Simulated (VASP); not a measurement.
# TaSi2 (P6_222) in VASP: relaxation of cell and atoms with PBE

Aim: the relaxation of cell and atoms of TaSi2 with PBE.

Program: VASP 6.6.1. These are calculated values, not measurements. Logs are shortened: lines on timing, memory, paths and dates and some standing lists are left out, and cuts for length are marked.

## Step 1: The cell of the first run

The structure is hexagonal, space group P6_222 (No. 180). Conventional cell: a = 4.804 Å, b = 4.804 Å, c = 6.608 Å, α = 90.00°, β = 90.00°, γ = 120.00°. Within 3.5 Å of Ta (site symmetry 222) lie 10 Si at 2.62 to 2.84 Å and 4 Ta at 3.26 Å. Within 3.4 Å of Si (site symmetry 2) lie 9 Si at 2.57 to 3.34 Å and 5 Ta at 2.62 to 2.84 Å.

## Step 2: Relaxation of cell and atoms, PBE

INCAR

```
ALGO     = Normal         # electronic algorithm
EDIFF    = 1E-7           # SCF threshold, eV
EDIFFG   = -0.01          # ionic threshold
ENCUT    = 500            # plane-wave cutoff, eV
GGA      = PE             # functional
GGA_COMPAT= F            
IBRION   = 2              # ionic algorithm
ISIF     = 3              # what is computed and relaxed
ISMEAR   = 0              # smearing method
LASPH    = T              # aspherical terms in the spheres
LCHARG   = F              # write CHGCAR
LREAL    = F              # projectors in reciprocal space
LWAVE    = F              # write WAVECAR
NELM     = 120            # most SCF steps
NELMIN   = 4            
NSW      = 100            # ionic steps
PREC     = Accurate       # precision mode
SIGMA    = 0.1            # smearing width, eV
```

KPOINTS

```
k-points
0
Gamma
  12 12 6
```

POSCAR

```
TaSi2
1.0
    4.8043644975      0.0000000000      0.0000000000
   -2.4021822487      4.1607017039      0.0000000000
    0.0000000000      0.0000000000      6.6079301951
Ta Si
3 6
Direct
    0.5000000000      0.0000000000      0.5000000000
    0.5000000000      0.5000000000      0.8333333333
    0.0000000000      0.5000000000      0.1666666667
    0.1592894672      0.3185789343      0.5000000000
    0.8407105328      0.1592894672      0.8333333333
    0.6814210657      0.8407105328      0.1666666667
    0.8407105328      0.6814210657      0.5000000000
    0.1592894672      0.8407105328      0.8333333333
    0.3185789343      0.1592894672      0.1666666667
```

Potentials or basis: VASP PAW PBE potentials, release 64 (Ta_pv, Si).

Command:

```bash
$ cat potpaw_PBE.64/Ta_pv/POTCAR potpaw_PBE.64/Si/POTCAR > POTCAR
$ mpirun -np 1 vasp_std > vasp.out
```

OUTCAR:

```text
EDIFF = 1E-7
   EDIFFG = -0.01
   ENCUT = 500
   GGA = PE
   IBRION = 2
   ISIF = 3
   ISMEAR = 0
   LASPH = T
   LREAL = F
   NELM = 120
   NELMIN = 4
   NSW = 100
   PREC = Accurate

 ion  position               nearest neighbor table
   1  0.500  0.000  0.500-   5 2.62   8 2.62   6 2.62   9 2.62   4 2.74   7 2.74   4 2.74   7 2.74
                             4 2.84   7 2.84   2 3.26   2 3.26   3 3.26   3 3.26
   2  0.500  0.500  0.833-   4 2.62   7 2.62   6 2.62   9 2.62   5 2.74   8 2.74   8 2.74   5 2.74
                             8 2.84   5 2.84   1 3.26   1 3.26   3 3.26   3 3.26
   3  0.000  0.500  0.167-   4 2.62   7 2.62   5 2.62   8 2.62   6 2.74   9 2.74   9 2.74   6 2.74
                             6 2.84   9 2.84   1 3.26   1 3.26   2 3.26   2 3.26
   4  0.159  0.319  0.500-   9 2.57   5 2.57   2 2.62   3 2.62   7 2.65   1 2.74   1 2.74   1 2.84
                             7 2.84   7 2.84
   5  0.841  0.159  0.833-   4 2.57   6 2.57   1 2.62   3 2.62   8 2.65   2 2.74   2 2.74   2 2.84
                             8 2.84   8 2.84
   6  0.681  0.841  0.167-   7 2.57   5 2.57   1 2.62   2 2.62   9 2.65   3 2.74   3 2.74   3 2.84
                             9 2.84   9 2.84
   7  0.841  0.681  0.500-   6 2.57   8 2.57   2 2.62   3 2.62   4 2.65   1 2.74   1 2.74   1 2.84
                             4 2.84   4 2.84
   8  0.159  0.841  0.833-   7 2.57   9 2.57   1 2.62   3 2.62   5 2.65   2 2.74   2 2.74   2 2.84
                             5 2.84   5 2.84
   9  0.319  0.159  0.167-   4 2.57   8 2.57   1 2.62   2 2.62   6 2.65   3 2.74   3 2.74   3 2.84
                             6 2.84   6 2.84

  LATTYP: Found a hexagonal cell.
 ALAT       =     4.8043644975
 C/A-ratio  =     1.3754015122

  Lattice vectors:

 A1 = (   4.8043644975,   0.0000000000,   0.0000000000)
 A2 = (  -2.4021822487,   4.1607017039,   0.0000000000)
 A3 = (   0.0000000000,   0.0000000000,   6.6079301951)

Analysis of symmetry for initial positions (statically):
=====================================================================
 Subroutine PRICEL returns:
 Original cell was already a primitive cell.

 Routine SETGRP: Setting up the symmetry group for a
 hexagonal supercell.

 Subroutine GETGRP returns: Found 12 space group operations
 (whereof  4 operations were pure point group operations)
 out of a pool of 24 trial point group operations.

The static configuration has the point symmetry D_2 .
 The point group associated with its full space group is D_6 .

Analysis of symmetry for dynamics (positions and initial velocities):
=====================================================================
 Subroutine PRICEL returns:
 Original cell was already a primitive cell.

 Routine SETGRP: Setting up the symmetry group for a
 hexagonal supercell.

 Subroutine GETGRP returns: Found 12 space group operations
 (whereof  4 operations were pure point group operations)
 out of a pool of 24 trial point group operations.

The dynamic configuration has the point symmetry D_2 .
 The point group associated with its full space group is D_6 .

 Subroutine INISYM returns: Found 12 space group operations
 (whereof  4 operations are pure point group operations),
 and found     1 'primitive' translations

----------------------------------------------------------------------------------------

                                     Primitive cell

  volume of cell :     132.0894

  direct lattice vectors                    reciprocal lattice vectors
     4.804364497  0.000000000  0.000000000     0.208144074  0.120172037  0.000000000
    -2.402182249  4.160701704  0.000000000     0.000000000  0.240344074  0.000000000
     0.000000000  0.000000000  6.607930195     0.000000000  0.000000000  0.151333318

  length of vectors
     4.804364497  4.804364497  6.607930195     0.240344074  0.240344074  0.151333318

  position of ions in fractional coordinates (direct lattice)
     0.500000000  0.000000000  0.500000000
     0.500000000  0.500000000  0.833333333
     0.000000000  0.500000000  0.166666667
     0.159289467  0.318578934  0.500000000
     0.840710533  0.159289467  0.833333333
     0.681421066  0.840710533  0.166666667
     0.840710533  0.681421066  0.500000000
     0.159289467  0.840710533  0.833333333
     0.318578934  0.159289467  0.166666667

  ion indices of the primitive-cell ions
   primitive index   ion index
                 1           1
                 2           2
                 3           3
                 4           4
                 5           5
                 6           6
                 7           7
                 8           8
                 9           9

----------------------------------------------------------------------------------------

 KPOINTS: k-points

Automatic generation of k-mesh.
 Grid dimensions read from file:
 generate k-points for:   12   12    6

 Generating k-lattice:

  Cartesian coordinates                     Fractional coordinates (reciprocal lattice)
     0.017345340  0.010014336  0.000000000     0.083333333  0.000000000  0.000000000
     0.000000000  0.020028673  0.000000000     0.000000000  0.083333333  0.000000000
     0.000000000  0.000000000  0.025222220     0.000000000  0.000000000  0.166666667

  Length of vectors
     0.020028673  0.020028673  0.025222220

  Shift w.r.t. Gamma in fractional coordinates (k-lattice)
     0.000000000  0.000000000  0.000000000

 Subroutine IBZKPT returns following result:
 ===========================================

 Found     76 irreducible k-points:

 Following reciprocal coordinates:
            Coordinates               Weight
  0.000000  0.000000  0.000000      1.000000
  0.083333 -0.000000  0.000000      6.000000
  0.166667 -0.000000  0.000000      6.000000
  0.250000 -0.000000  0.000000      6.000000
  0.333333 -0.000000  0.000000      6.000000
  0.416667  0.000000  0.000000      6.000000
[... 16 lines left out ...]
  0.250000 -0.000000  0.166667     12.000000
  0.333333 -0.000000  0.166667     12.000000
 [... further k-points ...]
   k-points           NKPTS =     76   k-points in BZ     NKDIM =     76   number of bands    NBANDS=     34
   number of dos      NEDOS =    301   number of ions     NIONS =      9
   total plane-waves  NPLWV =  62208
   dimension x,y,z NGX =    36 NGY =   36 NGZ =   48
   dimension x,y,z NGXF=    72 NGYF=   72 NGZF=   96
   ions per type =               3   6
   NGX,Y,Z   is equivalent  to a cutoff of  12.46, 12.46, 12.08 a.u.
   NGXF,Y,Z  is equivalent  to a cutoff of  24.91, 24.91, 24.15 a.u.
 SYSTEM =  unknown system
   PREC   = accura    normal or accurate (medium, high low for compatibility)
   ISTART =      0    job   : 0-new  1-cont  2-samecut
   ICHARG =      2    charge: 1-file 2-atom 10-const
   ISPIN  =      1    spin polarized calculation?
   LNONCOLLINEAR =      F non collinear calculations
   LSORBIT =      F    spin-orbit coupling
   LASPH  =      T    aspherical Exc in radial PAW
   ENCUT  =  500.0 eV  36.75 Ry    6.06 a.u.   8.76  8.76 12.05*2*pi/ulx,y,z
   NELM   =    120;   NELMIN=  4; NELMDL= -5     # of ELM steps
   EDIFF  = 0.1E-06   stopping-criterion for ELM
   LREAL  =      F    real-space projection
   EDIFFG = -.1E-01   stopping-criterion for IOM
   NSW    =    100    number of steps for IOM
   IBRION =      2    ionic relax: 0-MD 1-quasi-New 2-CG
   NFREE  =      1    steps in history (QN), initial steepest desc. (CG)
   ISIF   =      3    stress and relaxation
   ISYM   =      2    0-nonsym 1-usesym 2-fastsym
   POTIM  = 0.5000    time-step for ionic-motion
   TEBEG  =    0.0;   TEEND  =   0.0 temperature during run
   PSTRESS=    0.0 pullay stress
   NELECT =      57.0000    total number of electrons
   NUPDOWN=      -1.0000    fix difference up-down
   EMIN   =  10.00;   EMAX   =-10.00  energy-range for DOS
   EFERMI =   0.00;   METHOD = LEGACY
   ISMEAR =     0;   SIGMA  =   0.10  broadening in eV -4-tet -1-fermi 0-gaus
   EFERMI_NEDOS =   21; number of points for ismear=-14 and -15
   IALGO  =     38    algorithm
   IMIX   =      4    mixing-type and parameters
     AMIX     =   0.40;   BMIX     =  1.00
     AMIX_MAG =   1.60;   BMIX_MAG =  1.00
  volume/ion in A,a.u.               =      14.68        99.04
  Fermi-wavevector in a.u.,A,eV,Ry     =   1.237116  2.337810 20.823121  1.530456
  Thomas-Fermi vector in A             =   2.371697
   LORBIT       =      0    0 simple, 1 ext, 2 COOP (PROOUT), +10 PAW based schemes
   GGA     = PE    functional components
   LHFCALC =     F    Hartree Fock is set to
   AEXX    =    0.0000 exact exchange contribution
   IVDW    =     0    specifies the selected vdW correction
   LEPSILON=     F    determine dielectric tensor
   LRPA    =     F    only Hartree local field effects (RPA)
 conjugate gradient relaxation of ions
 non-spin polarized calculation
 Gauss-broadening in eV      SIGMA  =   0.10
  energy-cutoff  :      500.00
  volume of cell :      132.09
 maximum number of plane-waves:      3396
 NGX is ok and might be reduce to    36

--------------------------------------- Ionic step        1  -------------------------------------------

 number of electron      57.0000008 magnetization

 Free energy of the ion-electron system (eV)
  ---------------------------------------------------
  ext. energy  EPLUGINS =         0.00000000
  ---------------------------------------------------
  free energy    TOTEN  =       -72.26218423 eV

  energy without entropy =      -72.24416499  energy(sigma->0) =      -72.25317461

------------------------ aborting loop because EDIFF is reached ----------------------------------------

  FORCE on cell =-STRESS in cart. coord.  units (eV):
  Direction    XX          YY          ZZ          XY          YZ          ZX
  --------------------------------------------------------------------------------------
  -------------------------------------------------------------------------------------
  Total        0.0201078      0.0201078     -0.4118642      0.0000000      0.0000000      0.0000000
  in kB        0.2438974      0.2438974     -4.9957038      0.0000000      0.0000000      0.0000000
  external PRESSURE =      -1.5026364 kB  Pullay stress =       0.0000000 kB
[... 157 lines left out ...]
  energy  without entropy=      -72.2453205005  energy(sigma->0) =      -72.25408551

--------------------------------------- Ionic step        5  -------------------------------------------

 number of electron      57.0000009 magnetization

 Free energy of the ion-electron system (eV)
  ---------------------------------------------------
  ext. energy  EPLUGINS =         0.00000000
  ---------------------------------------------------
  free energy    TOTEN  =       -72.26285736 eV

  energy without entropy =      -72.24529781  energy(sigma->0) =      -72.25407758

 E-fermi :   9.2190     XC(G=0): -12.0118

 val. band max:        9.2066921674   @ k =   0.3333   0.0833   0.5000
 cond. band min:       9.2340261119   @ k =   0.1667  -0.0000   0.3333
 fundamental gap:      0.0273339445
 Fermi energy:         9.2189889907

 k-point     1 :       0.0000    0.0000    0.0000
  band No.  band energies     occupation
      1     -25.1988      2.00000
      2     -25.1937      2.00000
      3     -25.1937      2.00000
      4     -25.1279      2.00000
      5     -25.1279      2.00000
      6     -25.0404      2.00000
[... 877 lines left out ...]
     33      11.5852      0.00000
     34      11.8837      0.00000

 [... further k-points ...]

------------------------ aborting loop because EDIFF is reached ----------------------------------------

  FORCE on cell =-STRESS in cart. coord.  units (eV):
  Direction    XX          YY          ZZ          XY          YZ          ZX
  --------------------------------------------------------------------------------------
  -------------------------------------------------------------------------------------
  Total       -0.0629078     -0.0629078      0.0408463     -0.0000000      0.0000000      0.0000000
  in kB       -0.7633134     -0.7633134      0.4956226     -0.0000000      0.0000000      0.0000000
  external PRESSURE =      -0.3436681 kB  Pullay stress =       0.0000000 kB
[... 24 lines left out ...]
  FREE ENERGIE OF THE ION-ELECTRON SYSTEM (eV)
  ---------------------------------------------------
  free  energy   TOTEN  =       -72.2628573565 eV

  energy  without entropy=      -72.2452978131  energy(sigma->0) =      -72.25407758

 reached required accuracy - stopping structural energy minimisation
```

Run time: 5.9 min. Hardware: 1 thread of Intel Xeon 6975P-C (Granite Rapids), shared host; peak memory 0.42 GiB.

Results:

```
Free energy                           : -72.2629 eV
Relaxed volume                        : 14.67 Å³/atom
Relaxed cell                          : a = 4.807 Å, b = 4.807 Å, c = 6.597 Å, α = 90.00°, β = 90.00°, γ = 120.00°
Space group after relaxing (to 0.1 Å) : P6_222 (No. 180)
Energy gained by relaxing             : 0.1 meV/atom
Ionic steps                           : 5
Pressure after relaxing               : 0.0 GPa
Largest force after relaxing          : 0.008 eV/Å
Band gap on the k mesh                : zero (an odd number of electrons rules out a gap without spin polarisation)
```

Forces in eV/Å, atoms in the order of the input:
```
Ta   0.000  0.000  0.000
Ta   0.000  0.000  0.000
Ta   0.000  0.000  0.000
Si   0.000 -0.008  0.000
Si   0.007 -0.004  0.000
Si   0.007  0.004  0.000
Si   0.000  0.008  0.000
Si  -0.007  0.004  0.000
Si  -0.007 -0.004  0.000
```

Step by step:
```tsv
step	energy change (eV)	largest force (eV/Å)	pressure (GPa)	volume (Å³)
1	0.0000	0.0373	-0.15	132.09
2	-0.0004	0.0219	0.28	131.83
3	-0.0005	0.0260	0.16	131.90
4	-0.0007	0.0043	-0.07	132.07
5	-0.0007	0.0078	-0.03	132.04
```

Final structure:
```
CELL_PARAMETERS angstrom
4.80749 0.00000 0.00000
-2.40374 4.16341 0.00000
0.00000 0.00000 6.59698
ATOMIC_POSITIONS crystal
Ta 0.50000 0.00000 0.50000
Ta 0.50000 0.50000 0.83333
Ta 0.00000 0.50000 0.16667
Si 0.15895 0.31789 0.50000
Si 0.84105 0.15895 0.83333
Si 0.68211 0.84105 0.16667
Si 0.84105 0.68211 0.50000
Si 0.15895 0.84105 0.83333
Si 0.31789 0.15895 0.16667
```

Caveat: spin-orbit coupling is left out, which moves the levels of the heavy elements; an odd number of electrons without spin polarisation forces a metal; a magnetic or distorted state may lie lower.

The gap in the log of VASP goes by the Fermi energy; the results here count the filled bands.